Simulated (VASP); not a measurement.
# ZnSiP2 (I-42d) in VASP: settings compared

The runs below take ZnSiP2 through single point, with PBEsol, r2SCAN, PBE, LDA.

All numbers are computed with VASP 6.6.1; they aren't measurements. Logs are shortened: lines on timing, memory, paths and dates and some standing lists are left out, and cuts for length are marked.

### Step 1. The cell of the first run

The structure is tetragonal, space group I-42d (No. 122). Conventional cell: a = 5.479 Å, b = 5.479 Å, c = 10.665 Å, α = 90.00°, β = 90.00°, γ = 90.00°. Zn (site symmetry -4) has 4 P at 2.41 Å within 3.2 Å. Within 3.0 Å of P (site symmetry 2) lie 2 Si at 2.30 Å and 2 Zn at 2.41 Å. Within 3.0 Å of Si (site symmetry -4) lie 4 P at 2.30 Å.

### Step 2. Single point, PBEsol (20.01 Å³/atom)

File INCAR:

```
SYSTEM = ZnSiP2
PREC     = Accurate       ! precision mode
ENCUT    = 500            ! plane-wave cutoff, eV
EDIFF    = 1E-6           ! SCF threshold, eV
ISMEAR   = -1             ! smearing method
SIGMA    = 0.05           ! smearing width, eV
LREAL    = .False.        ! projectors in reciprocal space
LASPH    = .True.         ! aspherical terms in the spheres
NELM     = 120            ! most SCF steps
ALGO     = Normal         ! electronic algorithm
ISIF     = 2              ! what is computed and relaxed
LWAVE    = .False.        ! write WAVECAR
LCHARG   = .False.        ! write CHGCAR
GGA      = PS             ! functional
NBANDS   = 36             ! bands
GGA_COMPAT= .False.
```

File KPOINTS:

```
Automatic mesh
0
Gamma
  7 7 7
  0 0 0
```

File POSCAR:

```
ZnSiP2
1.0
   -2.7393970699      2.7393970699      5.3326062938
    2.7393970699     -2.7393970699      5.3326062938
    2.7393970699      2.7393970699     -5.3326062938
Zn P Si
2 4 2
Direct
    0.7500000000      0.2500000000      0.5000000000
    0.0000000000      0.0000000000      0.0000000000
    0.1423012000      0.6250000000      0.0173012000
    0.6076988000      0.1250000000      0.9826988000
    0.8750000000      0.8576988000      0.4826988000
    0.3750000000      0.3923012000      0.5173012000
    0.2500000000      0.7500000000      0.5000000000
    0.5000000000      0.5000000000      0.0000000000
```

Potentials or basis: VASP PAW PBE potentials, release 64 (Zn, P, Si).

The run is started by

```bash
$ cat potpaw_PBE.64/Zn/POTCAR potpaw_PBE.64/P/POTCAR potpaw_PBE.64/Si/POTCAR > POTCAR
$ mpirun -np 1 vasp_std > vasp.out
```

OUTCAR:

```text
SYSTEM = ZnSiP2
   PREC = Accurate
   ENCUT = 500
   EDIFF = 1E-6
   ISMEAR = -1
   LREAL = .False.
   LASPH = .True.
   NELM = 120
   ISIF = 2
   GGA = PS

 ion  position               nearest neighbor table
   1  0.750  0.250  0.500-   3 2.41   5 2.41   6 2.41   4 2.41
   2  0.000  0.000  0.000-   6 2.41   3 2.41   4 2.41   5 2.41
   3  0.142  0.625  0.017-   7 2.30   8 2.30   2 2.41   1 2.41
   4  0.608  0.125  0.983-   7 2.30   8 2.30   1 2.41   2 2.41
   5  0.875  0.858  0.483-   7 2.30   8 2.30   2 2.41   1 2.41
   6  0.375  0.392  0.517-   7 2.30   8 2.30   1 2.41   2 2.41
   7  0.250  0.750  0.500-   3 2.30   4 2.30   5 2.30   6 2.30
   8  0.500  0.500  0.000-   3 2.30   4 2.30   5 2.30   6 2.30

  LATTYP: Found a body centered tetragonal cell.
 ALAT       =     5.4787941398
 C/A-ratio  =     1.9466350287

  Lattice vectors:

 A1 = (  -2.7393970699,   2.7393970699,   5.3326062938)
 A2 = (   2.7393970699,  -2.7393970699,   5.3326062938)
 A3 = (   2.7393970699,   2.7393970699,  -5.3326062938)

Analysis of symmetry for initial positions (statically):
=====================================================================
 Subroutine PRICEL returns:
 Original cell was already a primitive cell.

 Routine SETGRP: Setting up the symmetry group for a
 body centered tetragonal supercell.

 Subroutine GETGRP returns: Found  8 space group operations
 (whereof  4 operations were pure point group operations)
 out of a pool of 16 trial point group operations.

The static configuration has the point symmetry S_4 .
 The point group associated with its full space group is D_2d.

Analysis of symmetry for dynamics (positions and initial velocities):
=====================================================================
 Subroutine PRICEL returns:
 Original cell was already a primitive cell.

 Routine SETGRP: Setting up the symmetry group for a
 body centered tetragonal supercell.

 Subroutine GETGRP returns: Found  8 space group operations
 (whereof  4 operations were pure point group operations)
 out of a pool of 16 trial point group operations.

The dynamic configuration has the point symmetry S_4 .
 The point group associated with its full space group is D_2d.

 Subroutine INISYM returns: Found  8 space group operations
 (whereof  4 operations are pure point group operations),
 and found     1 'primitive' translations

----------------------------------------------------------------------------------------

                                     Primitive cell

  volume of cell :     160.0698

  direct lattice vectors                    reciprocal lattice vectors
    -2.739397070  2.739397070  5.332606294     0.000000000  0.182521915  0.093762782
     2.739397070 -2.739397070  5.332606294     0.182521915  0.000000000  0.093762782
     2.739397070  2.739397070 -5.332606294     0.182521915  0.182521915  0.000000000

  length of vectors
     6.591303551  6.591303551  6.591303551     0.205196756  0.205196756  0.258124968

  position of ions in fractional coordinates (direct lattice)
     0.750000000  0.250000000  0.500000000
     0.000000000  0.000000000  0.000000000
     0.142301200  0.625000000  0.017301200
     0.607698800  0.125000000  0.982698800
     0.875000000  0.857698800  0.482698800
     0.375000000  0.392301200  0.517301200
     0.250000000  0.750000000  0.500000000
     0.500000000  0.500000000  0.000000000

  ion indices of the primitive-cell ions
   primitive index   ion index
                 1           1
                 2           2
                 3           3
                 4           4
                 5           5
                 6           6
                 7           7
                 8           8

----------------------------------------------------------------------------------------

 KPOINTS: Automatic mesh

Automatic generation of k-mesh.
 Grid dimensions read from file:
 generate k-points for:    7    7    7

 Generating k-lattice:

  Cartesian coordinates                     Fractional coordinates (reciprocal lattice)
     0.000000000  0.026074559  0.013394683     0.142857143 -0.000000000  0.000000000
     0.026074559  0.000000000  0.013394683    -0.000000000  0.142857143  0.000000000
     0.026074559  0.026074559  0.000000000     0.000000000  0.000000000  0.142857143

  Length of vectors
     0.029313822  0.029313822  0.036874995

  Shift w.r.t. Gamma in fractional coordinates (k-lattice)
     0.000000000  0.000000000  0.000000000

 Subroutine IBZKPT returns following result:
 ===========================================

 Found     40 irreducible k-points:

 Following reciprocal coordinates:
            Coordinates               Weight
  0.000000  0.000000  0.000000      1.000000
  0.142857  0.000000 -0.000000      8.000000
  0.285714  0.000000  0.000000      8.000000
  0.428571  0.000000  0.000000      8.000000
  0.142857  0.142857 -0.000000      8.000000
  0.285714  0.142857 -0.000000     16.000000
[... 16 lines left out ...]
 -0.142857  0.285714  0.142857      8.000000
 -0.428571  0.428571  0.142857      8.000000
 [... further k-points ...]
   k-points           NKPTS =     40   k-points in BZ     NKDIM =     40   number of bands    NBANDS=     36
   number of dos      NEDOS =    301   number of ions     NIONS =      8
   total plane-waves  NPLWV = 110592
   dimension x,y,z NGX =    48 NGY =   48 NGZ =   48
   dimension x,y,z NGXF=    96 NGYF=   96 NGZF=   96
   ions per type =               2   4   2
   NGX,Y,Z   is equivalent  to a cutoff of  12.11, 12.11, 12.11 a.u.
   NGXF,Y,Z  is equivalent  to a cutoff of  24.21, 24.21, 24.21 a.u.
 SYSTEM =  ZnSiP2
   PREC   = accura    normal or accurate (medium, high low for compatibility)
   ISTART =      0    job   : 0-new  1-cont  2-samecut
   ICHARG =      2    charge: 1-file 2-atom 10-const
   ISPIN  =      1    spin polarized calculation?
   LNONCOLLINEAR =      F non collinear calculations
   LSORBIT =      F    spin-orbit coupling
   LASPH  =      T    aspherical Exc in radial PAW
   ENCUT  =  500.0 eV  36.75 Ry    6.06 a.u.  12.02 12.02 12.02*2*pi/ulx,y,z
   NELM   =    120;   NELMIN=  2; NELMDL= -5     # of ELM steps
   EDIFF  = 0.1E-05   stopping-criterion for ELM
   LREAL  =      F    real-space projection
   EDIFFG = 0.1E-04   stopping-criterion for IOM
   NSW    =      0    number of steps for IOM
   IBRION =     -1    ionic relax: 0-MD 1-quasi-New 2-CG
   NFREE  =      0    steps in history (QN), initial steepest desc. (CG)
   ISIF   =      2    stress and relaxation
   ISYM   =      2    0-nonsym 1-usesym 2-fastsym
   POTIM  = 0.5000    time-step for ionic-motion
   TEBEG  =    0.0;   TEEND  =   0.0 temperature during run
   PSTRESS=    0.0 pullay stress
   NELECT =      52.0000    total number of electrons
   NUPDOWN=      -1.0000    fix difference up-down
   EMIN   =  10.00;   EMAX   =-10.00  energy-range for DOS
   EFERMI =   0.00;   METHOD = LEGACY
   ISMEAR =    -1;   SIGMA  =   0.05  broadening in eV -4-tet -1-fermi 0-gaus
   EFERMI_NEDOS =   21; number of points for ismear=-14 and -15
   IALGO  =     38    algorithm
   IMIX   =      4    mixing-type and parameters
     AMIX     =   0.40;   BMIX     =  1.00
     AMIX_MAG =   1.60;   BMIX_MAG =  1.00
  volume/ion in A,a.u.               =      20.01       135.03
  Fermi-wavevector in a.u.,A,eV,Ry     =   1.125398  2.126694 17.232058  1.266521
  Thomas-Fermi vector in A             =   2.262075
   LORBIT       =      0    0 simple, 1 ext, 2 COOP (PROOUT), +10 PAW based schemes
   GGA     = PS    functional components
   LHFCALC =     F    Hartree Fock is set to
   AEXX    =    0.0000 exact exchange contribution
   IVDW    =     0    specifies the selected vdW correction
   LEPSILON=     F    determine dielectric tensor
   LRPA    =     F    only Hartree local field effects (RPA)
 non-spin polarized calculation
  energy-cutoff  :      500.00
  volume of cell :      160.07
 maximum number of plane-waves:      4086
   NGX = 25   NGY = 25   NGZ = 25

 number of electron      51.9999985 magnetization

 Free energy of the ion-electron system (eV)
  ---------------------------------------------------
  ext. energy  EPLUGINS =         0.00000000
  ---------------------------------------------------
  free energy    TOTEN  =       -40.06143411 eV

  energy without entropy =      -40.06143407  energy(sigma->0) =      -40.06143409

 E-fermi :   4.6630     XC(G=0):  -9.7322

 val. band max:        4.0212327988   @ k =   0.0000   0.0000   0.0000
 cond. band min:       5.3291988941   @ k =   0.0000   0.0000   0.0000
 fundamental gap:      1.3079660953
 Fermi energy:         4.6629560376

 k-point     1 :       0.0000    0.0000    0.0000
  band No.  band energies     occupation
      1      -8.6465      2.00000
      2      -5.8867      2.00000
      3      -5.8804      2.00000
      4      -5.8804      2.00000
      5      -4.3491      2.00000
      6      -2.6326      2.00000
[... 28 lines left out ...]
     35       8.9657      0.00000
     36       9.3234      0.00000

 k-point     2 :       0.1429    0.0000   -0.0000
  band No.  band energies     occupation
      1      -8.5590      2.00000
      2      -6.0980      2.00000
      3      -5.9515      2.00000
      4      -5.9140      2.00000
      5      -4.1463      2.00000
      6      -2.6738      2.00000
[... 28 lines left out ...]
     35       8.9719      0.00000
     36       9.5504      0.00000

 k-point     3 :       0.2857    0.0000    0.0000
  band No.  band energies     occupation
      1      -8.3113      2.00000
      2      -6.5643      2.00000
      3      -6.0817      2.00000
      4      -5.9974      2.00000
      5      -3.7799      2.00000
      6      -2.8312      2.00000
[... 28 lines left out ...]
     35       8.8573      0.00000
     36       9.7515      0.00000
[... 742 lines left out ...]
 k-point    23 :      -0.1429    0.2857    0.1429
  band No.  band energies     occupation
      1      -8.0777      2.00000
      2      -6.8404      2.00000
      3      -6.3661      2.00000
      4      -5.8962      2.00000
      5      -3.5874      2.00000
      6      -2.9049      2.00000
[... 28 lines left out ...]
     35       9.6319      0.00000
     36       9.9375      0.00000

 k-point    24 :      -0.4286    0.4286    0.1429
  band No.  band energies     occupation
      1      -7.5843      2.00000
      2      -7.1986      2.00000
      3      -6.4501      2.00000
      4      -6.1990      2.00000
      5      -3.1837      2.00000
      6      -3.0080      2.00000
[... 28 lines left out ...]
     35       9.0183      0.00000
     36       9.3544      0.00000

 [... further k-points ...]
[... 5 lines left out ...]
  --------------------------------------------------------------------------------------
  -------------------------------------------------------------------------------------
  Total       -5.2365624     -5.2365624     -5.1694825      0.0000000     -0.0000000      0.0000000
  in kB      -52.4140095    -52.4140095    -51.7425903      0.0000000     -0.0000000      0.0000000
  external PRESSURE =     -52.1902031 kB  Pullay stress =       0.0000000 kB

 VOLUME and BASIS-vectors are now :
 -----------------------------------------------------------------------------
  energy-cutoff  :      500.00
  volume of cell :      160.07
      direct lattice vectors                 reciprocal lattice vectors
    -2.739397070  2.739397070  5.332606294     0.000000000  0.182521915  0.093762782
     2.739397070 -2.739397070  5.332606294     0.182521915  0.000000000  0.093762782
     2.739397070  2.739397070 -5.332606294     0.182521915  0.182521915  0.000000000

 POSITION                                       TOTAL-FORCE (eV/Angst)
 -----------------------------------------------------------------------------------
      0.00000      2.73940      2.66630         0.000000     -0.000000      0.000000
      0.00000      0.00000      0.00000         0.000000      0.000000     -0.000000
      1.36970     -1.27491      3.99945         0.000000     -0.018119      0.000000
      1.36970      4.01431     -1.33315         0.000000      0.018119     -0.000000
      1.27491      1.36970      6.66576         0.018119     -0.000000     -0.000000
      1.46449      1.36970      1.33315        -0.018119      0.000000      0.000000
      2.73940      0.00000      2.66630         0.000000      0.000000     -0.000000
      0.00000      0.00000      5.33261         0.000000      0.000000     -0.000000
 -----------------------------------------------------------------------------------
    total drift:                                0.000001      0.000001      0.000000

  FREE ENERGIE OF THE ION-ELECTRON SYSTEM (eV)
  ---------------------------------------------------
  free  energy   TOTEN  =       -40.0614341125 eV

  energy  without entropy=      -40.0614340651  energy(sigma->0) =      -40.06143409
```

Wall time 9 min (1 thread of Oxide Virtual Turin-like, shared host); peak memory 0.39 GiB.

What came out:

* Free energy: -40.0614 eV
* Pressure: -5.2 GPa
* Largest force: 0.018 eV/Å
* Band gap on the k mesh: 1.31 eV

Forces in eV/Å, atoms in the order of the input:
```
Zn   0.000  0.000  0.000
Zn   0.000  0.000  0.000
P    0.000 -0.018  0.000
P    0.000  0.018  0.000
P    0.018  0.000  0.000
P   -0.018  0.000  0.000
Si   0.000  0.000  0.000
Si   0.000  0.000  0.000
```

Levels at points of the mesh, in eV from the valence-band top:
| k point | band 22 | band 23 | band 24 | band 25 | band 26 | band 27 | band 28 | band 29 | band 30 | band 31 |
| --- | --- | --- | --- | --- | --- | --- | --- | --- | --- | --- |
| (0.00, 0.00, 0.00) | -2.21 | -2.21 | -0.12 | -0.12 | 0.00 | 1.31 | 1.85 | 2.07 | 3.22 | 3.22 |

Caveat: the cell stands under tension; the PAW data sets were made with another functional, which shifts forces and pressure a little. A k mesh can miss the band edges.

(Continued in part 2 of 2.)
